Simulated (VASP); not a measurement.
# Al2O3 in VASP: single point with PBE

Aim: the single point of Al2O3 with PBE.

All numbers are computed with VASP 6.6.1; they aren't measurements. Logs are shortened: lines on timing, memory, paths and dates and some standing lists are left out, and cuts for length are marked.

## 1. The cell of the first run

The typed cell holds 40 atoms: a = 5.181 Å, b = 10.361 Å, c = 10.361 Å, α = 55.29°, β = 55.29°, γ = 55.29°.

## 2. Single point, PBE

Input file INCAR:

```
SYSTEM = Al2O3
PREC = Accurate ; ENCUT = 700
EDIFF = 1E-6 ; ISMEAR = -1
SIGMA = 0.01 ; LREAL = Auto
LASPH = .True. ; NELM = 120
ALGO = Normal ; ISIF = 2
LWAVE = .False. ; LCHARG = .False.
GGA = PE ; NBANDS = 122
GGA_COMPAT = .False. ; ISYM = -1
```

Input file KPOINTS:

```
explicit points
1
Reciprocal
  0.25000000   0.25000000   0.25000000 1
```

Input file POSCAR:

```
Al2O3
1.0
    2.4039417622      1.3879164235      4.3742070937
   -4.8078835245      2.7758328471      8.7484141875
    0.0000000000     -5.5516656942      8.7484141875
Al O
16 24
Direct
    0.6463950093      0.3248091305      0.3253062903
    0.8505763587      0.4269123307      0.4274015568
    0.1463868375      0.0748447849      0.0752756036
    0.3505690997      0.1769512079      0.1773749370
    0.6463820302      0.3248216900      0.8253049993
    0.8505560091      0.4269277960      0.9274070528
    0.1464216248      0.0748412604      0.5752722563
    0.3505887630      0.1769487338      0.6773811459
    0.6463862719      0.8248132877      0.3253059757
    0.8505706881      0.9269200705      0.4274014793
    0.1463628261      0.5748606010      0.0752612791
    0.3505506400      0.6769543821      0.1773626708
    0.6463939948      0.8248186305      0.8252891217
    0.8505626159      0.9269278453      0.9274001208
    0.1463833447      0.5748449567      0.5752570290
    0.3505463155      0.6769535492      0.6773646585
    0.4421311786      0.0289856953      0.3762682065
    0.9420861689      0.1258203970      0.2794779072
    0.0548569898      0.3759466462      0.2232281329
    0.7484750163      0.2230231436      0.0292245026
    0.2485210296      0.2787236678      0.4734707784
    0.5548653876      0.4727813716      0.1263929525
    0.4421035392      0.0290067177      0.8762733282
    0.9421147968      0.1258234292      0.7794672020
    0.0548440423      0.3759574669      0.7232217254
    0.7484735617      0.2230060048      0.5292263291
    0.2484893801      0.2787446267      0.9734696290
    0.5548956689      0.4727559619      0.6263858343
    0.4420679181      0.5289976056      0.3762617193
    0.9420298208      0.6258263796      0.2794484773
    0.0549237228      0.8759401537      0.2232078225
    0.7484844229      0.7230422331      0.0291639093
    0.2484462704      0.7787345143      0.4734863239
    0.5548479976      0.9727716969      0.1264140030
    0.4420518423      0.5290099360      0.8762697180
    0.9420741198      0.6258144013      0.7794457510
    0.0548933071      0.8759568082      0.7232005821
    0.7484675706      0.7230305554      0.5291824259
    0.2484533373      0.7787511186      0.9734803869
    0.5548862725      0.9727472692      0.6264124108
```

Potentials or basis: VASP PAW PBE potentials, release 64 (Al, O).

On the command line:

```bash
> cat potpaw_PBE.64/Al/POTCAR potpaw_PBE.64/O/POTCAR > POTCAR
> mpirun -np 1 vasp_std > vasp.out
```

OUTCAR:

```text
SYSTEM = Al2O3
   PREC = Accurate
   ENCUT = 700
   EDIFF = 1E-6
   ISMEAR = -1
   LREAL = Auto
   LASPH = .True.
   NELM = 120
   ISIF = 2
   GGA = PE
   ISYM = -1

 ion  position               nearest neighbor table
   1  0.646  0.325  0.325-  22 1.87  18 1.87  21 1.88  26 1.99  29 1.99  19 1.99   2 2.68   8 2.82
                             4 2.82  12 2.82  10 3.25   6 3.25   2 3.25
   2  0.851  0.427  0.427-  30 1.87  28 1.87  21 1.88  26 1.99  19 1.99  29 1.99   1 2.68   7 2.82
                            15 2.82  11 2.82   9 3.25   5 3.25   1 3.25
   3  0.146  0.075  0.075-  31 1.87  23 1.87  20 1.88  27 1.99  18 1.99  34 1.99   4 2.68   6 2.82
                            14 2.82  10 2.82   8 3.25  12 3.25   4 3.25
   4  0.351  0.177  0.177-  17 1.87  19 1.87  20 1.88  27 1.99  34 1.99  18 1.99   3 2.68   5 2.82
                             1 2.82   9 2.82   7 3.25  11 3.25   3 3.25
   5  0.646  0.325  0.825-  28 1.87  24 1.87  27 1.88  20 1.99  35 1.99  25 1.99   6 2.68   4 2.82
                             8 2.82  16 2.82  14 3.25   2 3.25   6 3.25
   6  0.851  0.427  0.927-  36 1.87  22 1.87  27 1.88  20 1.99  25 1.99  35 1.99   5 2.68   3 2.82
                            11 2.82  15 2.82  13 3.25   1 3.25   5 3.25
   7  0.146  0.075  0.575-  37 1.87  17 1.87  26 1.88  21 1.99  24 1.99  40 1.99   8 2.68   2 2.82
                            10 2.82  14 2.82  16 3.25   4 3.25   8 3.25
   8  0.351  0.177  0.677-  23 1.87  25 1.87  26 1.88  21 1.99  40 1.99  24 1.99   7 2.68   1 2.82
                             5 2.82  13 2.82  15 3.25   3 3.25   7 3.25
   9  0.646  0.825  0.325-  34 1.87  30 1.87  33 1.88  38 1.99  17 1.99  31 1.99  10 2.68  16 2.82
                            12 2.82   4 2.82   2 3.25  14 3.25  10 3.25
  10  0.851  0.927  0.427-  18 1.87  40 1.87  33 1.88  38 1.99  31 1.99  17 1.99   9 2.68  15 2.82
                             7 2.82   3 2.82  13 3.25   1 3.25   9 3.25
  11  0.146  0.575  0.075-  19 1.87  35 1.87  32 1.88  39 1.99  30 1.99  22 1.99  12 2.68  14 2.82
                             6 2.82   2 2.82  16 3.25   4 3.25  12 3.25
  12  0.351  0.677  0.177-  29 1.87  31 1.87  32 1.88  39 1.99  22 1.99  30 1.99  11 2.68  13 2.82
                             9 2.82   1 2.82  15 3.25   3 3.25  11 3.25
  13  0.646  0.825  0.825-  40 1.87  36 1.87  39 1.88  32 1.99  23 1.99  37 1.99  14 2.68  12 2.82
                            16 2.82   8 2.82  10 3.25   6 3.25  14 3.25
  14  0.851  0.927  0.927-  24 1.87  34 1.87  39 1.88  32 1.99  37 1.99  23 1.99  13 2.68  11 2.82
                             3 2.82   7 2.82   5 3.25   9 3.25  13 3.25
  15  0.146  0.575  0.575-  25 1.87  29 1.87  38 1.88  33 1.99  36 1.99  28 1.99  16 2.68  10 2.82
                             2 2.82   6 2.82   8 3.25  12 3.25  16 3.25
  16  0.351  0.677  0.677-  35 1.87  37 1.87  38 1.88  33 1.99  28 1.99  36 1.99  15 2.68   9 2.82
                            13 2.82   5 2.82   7 3.25  11 3.25  15 3.25
  17  0.442  0.029  0.376-   4 1.87   7 1.87   9 1.99  10 1.99
  18  0.942  0.126  0.279-  10 1.87   1 1.87   3 1.99   4 1.99
  19  0.055  0.376  0.223-  11 1.87   4 1.87   2 1.99   1 1.99
  20  0.748  0.223  0.029-   3 1.88   4 1.88   6 1.99   5 1.99
  21  0.249  0.279  0.473-   1 1.88   2 1.88   7 1.99   8 1.99
  22  0.555  0.473  0.126-   1 1.87   6 1.87  12 1.99  11 1.99
[... 16 lines left out ...]
  39  0.248  0.779  0.973-  14 1.88  13 1.88  12 1.99  11 1.99
  40  0.555  0.973  0.626-  13 1.87  10 1.87   8 1.99   7 1.99

IMPORTANT INFORMATION: All symmetrisations will be switched off!
NOSYMM: (Re-)initialisation of all symmetry stuff for point group C_1.

----------------------------------------------------------------------------------------

                                     Primitive cell

  volume of cell :     350.2659

  direct lattice vectors                    reciprocal lattice vectors
     2.403941762  1.387916424  4.374207094     0.207991728  0.120084080  0.076204287
    -4.807883525  2.775832847  8.748414187    -0.103995864  0.060042040  0.038102144
     0.000000000 -5.551665694  8.748414187    -0.000000000 -0.120084080  0.038102144

  length of vectors
     5.180630820 10.361261640 10.361261640     0.251967931  0.125983966  0.125983966

  position of ions in fractional coordinates (direct lattice)
     0.646395009  0.324809131  0.325306290
     0.850576359  0.426912331  0.427401557
     0.146386838  0.074844785  0.075275604
     0.350569100  0.176951208  0.177374937
     0.646382030  0.324821690  0.825304999
     0.850556009  0.426927796  0.927407053
[... 32 lines left out ...]
     0.248453337  0.778751119  0.973480387
     0.554886272  0.972747269  0.626412411

  ion indices of the primitive-cell ions
   primitive index   ion index
                 1           1
                 2           2
                 3           3
                 4           4
                 5           5
                 6           6
[... 32 lines left out ...]
                39          39
                40          40

----------------------------------------------------------------------------------------

 KPOINTS: explicit points

Read explicit list of k-points.

 Found      1 k-points:

 Following reciprocal coordinates:
            Coordinates               Weight
  0.250000  0.250000  0.250000      1.000000
   k-points           NKPTS =      1   k-points in BZ     NKDIM =      1   number of bands    NBANDS=    122
   number of dos      NEDOS =    301   number of ions     NIONS =     40
   total plane-waves  NPLWV = 388800
   dimension x,y,z NGX =    48 NGY =   90 NGZ =   90
   dimension x,y,z NGXF=    96 NGYF=  180 NGZF=  180
   ions per type =              16  24
   NGX,Y,Z   is equivalent  to a cutoff of  15.40, 14.44, 14.44 a.u.
   NGXF,Y,Z  is equivalent  to a cutoff of  30.81, 28.88, 28.88 a.u.
 SYSTEM =  Al2O3
   PREC   = accura    normal or accurate (medium, high low for compatibility)
   ISTART =      0    job   : 0-new  1-cont  2-samecut
   ICHARG =      2    charge: 1-file 2-atom 10-const
   ISPIN  =      1    spin polarized calculation?
   LNONCOLLINEAR =      F non collinear calculations
   LSORBIT =      F    spin-orbit coupling
   LASPH  =      T    aspherical Exc in radial PAW
   ENCUT  =  700.0 eV  51.45 Ry    7.17 a.u.  11.18 22.35 22.35*2*pi/ulx,y,z
   NELM   =    120;   NELMIN=  2; NELMDL= -5     # of ELM steps
   EDIFF  = 0.1E-05   stopping-criterion for ELM
   LREAL  =      T    real-space projection
   EDIFFG = 0.1E-04   stopping-criterion for IOM
   NSW    =      0    number of steps for IOM
   IBRION =     -1    ionic relax: 0-MD 1-quasi-New 2-CG
   NFREE  =      0    steps in history (QN), initial steepest desc. (CG)
   ISIF   =      2    stress and relaxation
   ISYM   =     -1    0-nonsym 1-usesym 2-fastsym
   POTIM  = 0.5000    time-step for ionic-motion
   TEBEG  =    0.0;   TEEND  =   0.0 temperature during run
   PSTRESS=    0.0 pullay stress
   NELECT =     192.0000    total number of electrons
   NUPDOWN=      -1.0000    fix difference up-down
   EMIN   =  10.00;   EMAX   =-10.00  energy-range for DOS
   EFERMI =   0.00;   METHOD = LEGACY
   ISMEAR =    -1;   SIGMA  =   0.01  broadening in eV -4-tet -1-fermi 0-gaus
   EFERMI_NEDOS =   21; number of points for ismear=-14 and -15
   IALGO  =     38    algorithm
   IMIX   =      4    mixing-type and parameters
     AMIX     =   0.40;   BMIX     =  1.00
     AMIX_MAG =   1.60;   BMIX_MAG =  1.00
  volume/ion in A,a.u.               =       8.76        59.09
  Fermi-wavevector in a.u.,A,eV,Ry     =   1.339808  2.531870 24.423627  1.795086
  Thomas-Fermi vector in A             =   2.468171
   LORBIT       =      0    0 simple, 1 ext, 2 COOP (PROOUT), +10 PAW based schemes
   GGA     = PE    functional components
   LHFCALC =     F    Hartree Fock is set to
   AEXX    =    0.0000 exact exchange contribution
   IVDW    =     0    specifies the selected vdW correction
   LEPSILON=     F    determine dielectric tensor
   LRPA    =     F    only Hartree local field effects (RPA)
 non-spin polarized calculation
  energy-cutoff  :      700.00
  volume of cell :      350.27
 maximum number of plane-waves:     14749
 NGX is ok and might be reduce to    48
   NGX = 23   NGY = 45   NGZ = 45

 number of electron     192.0000005 magnetization

 Free energy of the ion-electron system (eV)
  ---------------------------------------------------
  ext. energy  EPLUGINS =         0.00000000
  ---------------------------------------------------
  free energy    TOTEN  =      -299.37057755 eV

  energy without entropy =     -299.37057755  energy(sigma->0) =     -299.37057755

 E-fermi :   5.9787     XC(G=0): -11.5383

 val. band max:        5.7066667167   @ k =   0.2500   0.2500   0.2500
 cond. band min:      12.4563187149   @ k =   0.2500   0.2500   0.2500
 fundamental gap:      6.7496519981
 Fermi energy:         5.9786568183

 k-point     1 :       0.2500    0.2500    0.2500
  band No.  band energies     occupation
      1     -13.0267      2.00000
      2     -12.0173      2.00000
      3     -12.0173      2.00000
      4     -11.9664      2.00000
      5     -11.9664      2.00000
      6     -11.9596      2.00000
[... 100 lines left out ...]
    107      15.6702      0.00000
    108      15.7763      0.00000
 [bands above 108 left out]

------------------------ aborting loop because EDIFF is reached ----------------------------------------

  FORCE on cell =-STRESS in cart. coord.  units (eV):
  Direction    XX          YY          ZZ          XY          YZ          ZX
  --------------------------------------------------------------------------------------
  -------------------------------------------------------------------------------------
  Total       -1.1054671     -0.8870824     -1.1019788     -0.1843408      0.0452162      0.0537762
  in kB       -5.0565996     -4.0576700     -5.0406435     -0.8432070      0.2068269      0.2459815
  external PRESSURE =      -4.7183044 kB  Pullay stress =       0.0000000 kB

 VOLUME and BASIS-vectors are now :
 -----------------------------------------------------------------------------
  energy-cutoff  :      700.00
  volume of cell :      350.27
      direct lattice vectors                 reciprocal lattice vectors
     2.403941762  1.387916424  4.374207094     0.207991728  0.120084080  0.076204287
    -4.807883525  2.775832847  8.748414187    -0.103995864  0.060042040  0.038102144
     0.000000000 -5.551665694  8.748414187    -0.000000000 -0.120084080  0.038102144

 POSITION                                       TOTAL-FORCE (eV/Angst)
 -----------------------------------------------------------------------------------
     -0.00775     -0.00723      8.51494         0.000440     -0.003464     -0.008200
     -0.00781     -0.00722     11.19449         0.004923     -0.001875      0.008204
     -0.00794     -0.00698      1.95364        -0.002805      0.002842     -0.005367
     -0.00801     -0.00698      4.63325         0.000816      0.004679      0.007676
     -0.00784     -2.78304     12.88919         0.001946     -0.003059     -0.008565
     -0.00793     -2.78307     15.56879         0.005232     -0.001891      0.007113
[... 32 lines left out ...]
     -3.14688     -2.89792     16.41603        -0.005187      0.009523      0.000432
     -3.34294     -0.00731     16.41730        -0.006559      0.003627     -0.006251
 -----------------------------------------------------------------------------------
    total drift:                               -0.001466     -0.024523     -0.000135

  FREE ENERGIE OF THE ION-ELECTRON SYSTEM (eV)
  ---------------------------------------------------
  free  energy   TOTEN  =      -299.3705775496 eV

  energy  without entropy=     -299.3705775496  energy(sigma->0) =     -299.37057755
```

Wall time 5 min (1 thread of Intel Xeon Platinum 8175M at 2.50GHz (Skylake/Cascade Lake), shared host); peak memory 0.71 GiB.

Results:

* Free energy: -299.3706 eV
* Pressure: -0.5 GPa
* Largest force: 0.011 eV/Å
* Band gap on the k mesh: 6.75 eV

Forces in eV/Å, atoms in the order of the input:
```
Al   0.000 -0.003 -0.008
Al   0.005 -0.002  0.008
Al  -0.003  0.003 -0.005
Al   0.001  0.005  0.008
Al   0.002 -0.003 -0.009
Al   0.005 -0.002  0.007
Al  -0.003  0.002 -0.007
Al  -0.001  0.004  0.007
Al   0.001 -0.004 -0.009
Al   0.005 -0.002  0.008
Al  -0.003  0.002 -0.006
Al   0.002  0.006  0.008
Al   0.002 -0.005 -0.008
Al   0.004 -0.002  0.008
Al  -0.004  0.002 -0.006
Al   0.001  0.005  0.008
O    0.003 -0.004  0.004
O   -0.001  0.004  0.004
O    0.001 -0.005 -0.005
O    0.002 -0.005 -0.002
O   -0.008  0.008  0.000
O   -0.004  0.001 -0.006
O    0.005 -0.003  0.003
O   -0.001  0.003  0.004
O    0.002 -0.006 -0.005
O    0.003 -0.003  0.000
O   -0.006  0.008  0.001
O   -0.006  0.001 -0.005
O    0.006 -0.004  0.004
O    0.000  0.004  0.007
O   -0.001 -0.007 -0.005
O    0.004 -0.010  0.000
O   -0.005  0.010  0.001
O   -0.004  0.004 -0.006
O    0.006 -0.003  0.004
O   -0.002  0.003  0.008
O    0.001 -0.007 -0.005
O    0.004 -0.008 -0.001
O   -0.005  0.010  0.000
O   -0.007  0.004 -0.006
```

Caveat: a shifted mesh leaves out Γ, where band edges can lie.
